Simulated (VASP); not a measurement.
**LiF: single point with LDA**

LiF:

```
CELL_PARAMETERS angstrom
0.00000 1.97379 1.97379
1.97379 0.00000 1.97379
1.97379 1.97379 0.00000
ATOMIC_POSITIONS crystal
Li 0.00000 0.00000 0.00000
F 0.50000 0.50000 0.50000
```

```json
{"Program": "VASP 6.6.1", "Task": "single point", "Functional": "LDA", "Potentials or basis": "VASP PAW LDA potentials, release 64 (Li_sv, F)", "Cutoff": "750 eV", "k mesh": "10 × 10 × 10", "Occupations": "gaussian, width 0.02 eV", "Spin": "no spin polarisation"}
```

```json
{"Pressure": "-2.9 GPa", "Band gap on the k mesh": "9.39 eV"}
```

Levels at points of the mesh, in eV from the valence-band top:
```tsv
k point	band 1	band 2	band 3	band 4	band 5	band 6	band 7	band 8	band 9	band 10
(0.00, 0.00, 0.00)	-39.62	-19.74	0.00	0.00	0.00	9.39	24.25	24.25	24.25	24.51
(0.50, 0.00, 0.00)	-39.53	-19.24	-2.77	-0.25	-0.25	10.69	17.09	18.89	18.89	30.98
(0.50, 0.50, 0.00)	-39.51	-18.90	-3.39	-1.13	-1.13	14.99	16.32	17.86	20.47	20.47
```

Run time: 14 s on 1 thread of Intel Xeon 8481C, on a shared host, peak memory 0.14 GiB.

A k mesh can miss the band edges. LDA gaps usually lie below the measured ones, often by a third to a half.
